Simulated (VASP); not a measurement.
# MgSe (F-43m) in VASP: a series of runs

Aim: see how the results for MgSe move with the level of theory and the settings. Levels: PBE, PBE+D4. Tasks: single point.

Program: VASP 6.6.1. These are calculated values, not measurements. Logs are shortened: lines on timing, memory, paths and dates and some standing lists are left out, and cuts for length are marked.

## 1. The cell of the first run

Symmetry: F-43m, No. 216, cubic system. Conventional cell: a = 5.997 Å, b = 5.997 Å, c = 5.997 Å, α = 90.00°, β = 90.00°, γ = 90.00°. Mg (site symmetry -43m) has 4 Se at 2.60 Å within 3.4 Å. Within 3.4 Å of Se (site symmetry -43m) lie 4 Mg at 2.60 Å.

## 2. Single point, PBE

The input, INCAR:

```
PREC = Accurate
ENCUT = 600
EDIFF = 1E-6
ISMEAR = 0
SIGMA = 0.1
LREAL = F
LASPH = T
NELM = 120
ALGO = Normal
ISIF = 2
LWAVE = F
LCHARG = T
GGA = PE
LELF = T
LVHAR = T
NBANDS = 11
GGA_COMPAT = F
```

The input, KPOINTS:

```
Automatic mesh
0
Gamma
  4 4 4
```

The input, POSCAR:

```
MgSe
1.0
    0.0000000000      2.9983249297      2.9983249297
    2.9983249297      0.0000000000      2.9983249297
    2.9983249297      2.9983249297      0.0000000000
Mg Se
1 1
Direct
    0.0000000000      0.0000000000      0.0000000000
    0.2500000000      0.2500000000      0.2500000000
```

Potentials or basis: VASP PAW PBE potentials, release 64 (Mg, Se).

The run is started by

```
$ cat potpaw_PBE.64/Mg/POTCAR potpaw_PBE.64/Se/POTCAR > POTCAR
$ mpirun -np 1 vasp_std > vasp.out
```

OUTCAR:

```text
PREC = Accurate
   ENCUT = 600
   EDIFF = 1E-6
   ISMEAR = 0
   LREAL = F
   LASPH = T
   NELM = 120
   ISIF = 2
   GGA = PE

 ion  position               nearest neighbor table
   1  0.000  0.000  0.000-   2 2.60   2 2.60   2 2.60   2 2.60
   2  0.250  0.250  0.250-   1 2.60   1 2.60   1 2.60   1 2.60

  LATTYP: Found a face centered cubic cell.
 ALAT       =     5.9966498594

  Lattice vectors:

 A1 = (   0.0000000000,   2.9983249297,   2.9983249297)
 A2 = (   2.9983249297,   0.0000000000,   2.9983249297)
 A3 = (   2.9983249297,   2.9983249297,   0.0000000000)

Analysis of symmetry for initial positions (statically):
=====================================================================
 Subroutine PRICEL returns:
 Original cell was already a primitive cell.

 Routine SETGRP: Setting up the symmetry group for a
 face centered cubic supercell.

 Subroutine GETGRP returns: Found 24 space group operations
 (whereof 24 operations were pure point group operations)
 out of a pool of 48 trial point group operations.

The static configuration has the point symmetry T_d .

Analysis of symmetry for dynamics (positions and initial velocities):
=====================================================================
 Subroutine PRICEL returns:
 Original cell was already a primitive cell.

 Routine SETGRP: Setting up the symmetry group for a
 face centered cubic supercell.

 Subroutine GETGRP returns: Found 24 space group operations
 (whereof 24 operations were pure point group operations)
 out of a pool of 48 trial point group operations.

The dynamic configuration has the point symmetry T_d .

 Subroutine INISYM returns: Found 24 space group operations
 (whereof 24 operations are pure point group operations),
 and found     1 'primitive' translations

----------------------------------------------------------------------------------------

                                     Primitive cell

  volume of cell :      53.9096

  direct lattice vectors                    reciprocal lattice vectors
     0.000000000  2.998324930  2.998324930    -0.166759778  0.166759778  0.166759778
     2.998324930  0.000000000  2.998324930     0.166759778 -0.166759778  0.166759778
     2.998324930  2.998324930  0.000000000     0.166759778  0.166759778 -0.166759778

  length of vectors
     4.240271780  4.240271780  4.240271780     0.288836408  0.288836408  0.288836408

  position of ions in fractional coordinates (direct lattice)
     0.000000000  0.000000000  0.000000000
     0.250000000  0.250000000  0.250000000

  ion indices of the primitive-cell ions
   primitive index   ion index
                 1           1
                 2           2
[... 66 lines left out ...]
   NELECT =       8.0000    total number of electrons
   NUPDOWN=      -1.0000    fix difference up-down
   EMIN   =  10.00;   EMAX   =-10.00  energy-range for DOS
   EFERMI =   0.00;   METHOD = LEGACY
   ISMEAR =     0;   SIGMA  =   0.10  broadening in eV -4-tet -1-fermi 0-gaus
   EFERMI_NEDOS =   21; number of points for ismear=-14 and -15
   IALGO  =     38    algorithm
   IMIX   =      4    mixing-type and parameters
     AMIX     =   0.40;   BMIX     =  1.00
     AMIX_MAG =   1.60;   BMIX_MAG =  1.00
  volume/ion in A,a.u.               =      26.95       181.90
  Fermi-wavevector in a.u.,A,eV,Ry     =   0.866728  1.637878 10.220932  0.751217
  Thomas-Fermi vector in A             =   1.985159
   LORBIT       =      0    0 simple, 1 ext, 2 COOP (PROOUT), +10 PAW based schemes
   GGA     = PE    functional components
   LHFCALC =     F    Hartree Fock is set to
   AEXX    =    0.0000 exact exchange contribution
   IVDW    =     0    specifies the selected vdW correction
   LEPSILON=     F    determine dielectric tensor
   LRPA    =     F    only Hartree local field effects (RPA)
 non-spin polarized calculation
 Gauss-broadening in eV      SIGMA  =   0.10
  energy-cutoff  :      600.00
  volume of cell :       53.91
 maximum number of plane-waves:      1812
 NGX is ok and might be reduce to    36
   NGX = 17   NGY = 17   NGZ = 17

 number of electron       8.0000000 magnetization

 Free energy of the ion-electron system (eV)
  ---------------------------------------------------
  ext. energy  EPLUGINS =         0.00000000
  ---------------------------------------------------
  free energy    TOTEN  =        -7.49928851 eV

  energy without entropy =       -7.49928851  energy(sigma->0) =       -7.49928851

 E-fermi :   0.9723     XC(G=0):  -8.0814

 val. band max:        0.5399757473   @ k =   0.0000   0.0000   0.0000
 cond. band min:       3.0667663190   @ k =   0.0000   0.0000   0.0000
 fundamental gap:      2.5267905717
 Fermi energy:         0.9722566695

 k-point     1 :       0.0000    0.0000    0.0000
  band No.  band energies     occupation
      1     -10.9812      2.00000
      2       0.5400      2.00000
      3       0.5400      2.00000
      4       0.5400      2.00000
      5       3.0668      0.00000
      6       7.5801      0.00000
      7       7.5801      0.00000
      8       7.5801      0.00000
      9      10.7554      0.00000
     10      10.7554      0.00000
     11      12.0269      0.00000
[... 85 lines left out ...]
 k-point     8 :      -0.2500    0.5000    0.2500
  band No.  band energies     occupation
      1     -10.2790      2.00000
      2      -1.8890      2.00000
      3      -1.2710      2.00000
      4      -0.8091      2.00000
      5       5.7247      0.00000
      6       7.5046      0.00000
      7       7.9735      0.00000
      8       8.2033      0.00000
      9      11.8445      0.00000
     10      13.2133      0.00000
     11      13.8563      0.00000

------------------------ aborting loop because EDIFF is reached ----------------------------------------

  FORCE on cell =-STRESS in cart. coord.  units (eV):
  Direction    XX          YY          ZZ          XY          YZ          ZX
  --------------------------------------------------------------------------------------
  -------------------------------------------------------------------------------------
  Total        0.0054154      0.0054154      0.0054154      0.0000000      0.0000000      0.0000000
  in kB        0.1609429      0.1609429      0.1609429      0.0000000      0.0000000      0.0000000
  external PRESSURE =       0.1609429 kB  Pullay stress =       0.0000000 kB

 VOLUME and BASIS-vectors are now :
 -----------------------------------------------------------------------------
  energy-cutoff  :      600.00
  volume of cell :       53.91
      direct lattice vectors                 reciprocal lattice vectors
     0.000000000  2.998324930  2.998324930    -0.166759778  0.166759778  0.166759778
     2.998324930  0.000000000  2.998324930     0.166759778 -0.166759778  0.166759778
     2.998324930  2.998324930  0.000000000     0.166759778  0.166759778 -0.166759778

 POSITION                                       TOTAL-FORCE (eV/Angst)
 -----------------------------------------------------------------------------------
      0.00000      0.00000      0.00000        -0.000000     -0.000000      0.000000
      1.49916      1.49916      1.49916         0.000000      0.000000      0.000000
 -----------------------------------------------------------------------------------
    total drift:                                0.000000      0.000000      0.000000

  FREE ENERGIE OF THE ION-ELECTRON SYSTEM (eV)
  ---------------------------------------------------
  free  energy   TOTEN  =        -7.4992885148 eV

  energy  without entropy=       -7.4992885148  energy(sigma->0) =       -7.49928851
```

Run time: 10 s. Hardware: 1 thread of AMD EPYC 7R13 (Zen 3), shared host; peak memory 0.17 GiB.

What came out:

```yaml
Free_energy: -7.4993 eV
Pressure: 0.0 GPa
Band_gap_on_the_k_mesh: 2.53 eV, direct
```

Caveat: the k points lie up to 0.45 Å⁻¹ apart. Expect the measured gap to be larger: semilocal functionals such as PBE lack the derivative discontinuity.

## 3. Single point, PBE+D4

This run uses another cell than the first one, of 26.17 Å³/atom, 0.971 times its volume.

The input, INCAR:

```
SYSTEM = MgSe
PREC     = Accurate       ! precision mode
ENCUT    = 600            ! plane-wave cutoff, eV
EDIFF    = 1E-6           ! SCF threshold, eV
ISMEAR   = 0              ! smearing method
SIGMA    = 0.1            ! smearing width, eV
LREAL    = .FALSE.        ! projectors in reciprocal space
LASPH    = .TRUE.         ! aspherical terms in the spheres
NELM     = 120            ! most SCF steps
ALGO     = Normal         ! electronic algorithm
ISIF     = 2              ! what is computed and relaxed
LWAVE    = .FALSE.        ! write WAVECAR
LCHARG   = .FALSE.        ! write CHGCAR
GGA      = PE             ! functional
IVDW     = 13             ! dispersion correction
NBANDS   = 11             ! bands
GGA_COMPAT= .FALSE.
```

The input, KPOINTS:

```
Automatic mesh
0
G
  4 4 4
  0 0 0
```

The input, POSCAR:

```
MgSe
1.0
    0.0000000000      2.9689276942      2.9689276942
    2.9689276942      0.0000000000      2.9689276942
    2.9689276942      2.9689276942      0.0000000000
Mg Se
1 1
Direct
    0.0000000000      0.0000000000      0.0000000000
    0.2500000000      0.2500000000      0.2500000000
```

Potentials or basis: VASP PAW PBE potentials, release 64 (Mg, Se).

The run is started by

```
$ cat potpaw_PBE.64/Mg/POTCAR potpaw_PBE.64/Se/POTCAR > POTCAR
$ mpirun -np 1 vasp_std > vasp.out
```

It took 9.3 s on 1 thread of AMD EPYC 7R13 (Zen 3), shared host; peak memory 0.17 GiB.

It converged, with:

| Item | Value |
| --- | --- |
| Free energy | -7.9582 eV |
| Pressure | -0.2 GPa |
| Band gap on the k mesh | 2.65 eV, direct |
| Dispersion energy per atom | -0.233 eV |

Levels at points of the mesh, in eV from the valence-band top:
| k point | band 1 | band 2 | band 3 | band 4 | band 5 | band 6 | band 7 | band 8 |
| --- | --- | --- | --- | --- | --- | --- | --- | --- |
| (0.00, 0.00, 0.00) | -11.61 | 0.00 | 0.00 | 0.00 | 2.65 | 7.12 | 7.12 | 7.12 |
| (0.50, 0.00, 0.00) | -11.05 | -3.22 | -0.37 | -0.37 | 4.23 | 6.93 | 6.93 | 8.20 |
| (0.50, 0.50, 0.00) | -10.86 | -2.95 | -1.11 | -1.11 | 3.42 | 4.89 | 10.75 | 11.30 |

Caveat: the k points lie up to 0.46 Å⁻¹ apart.
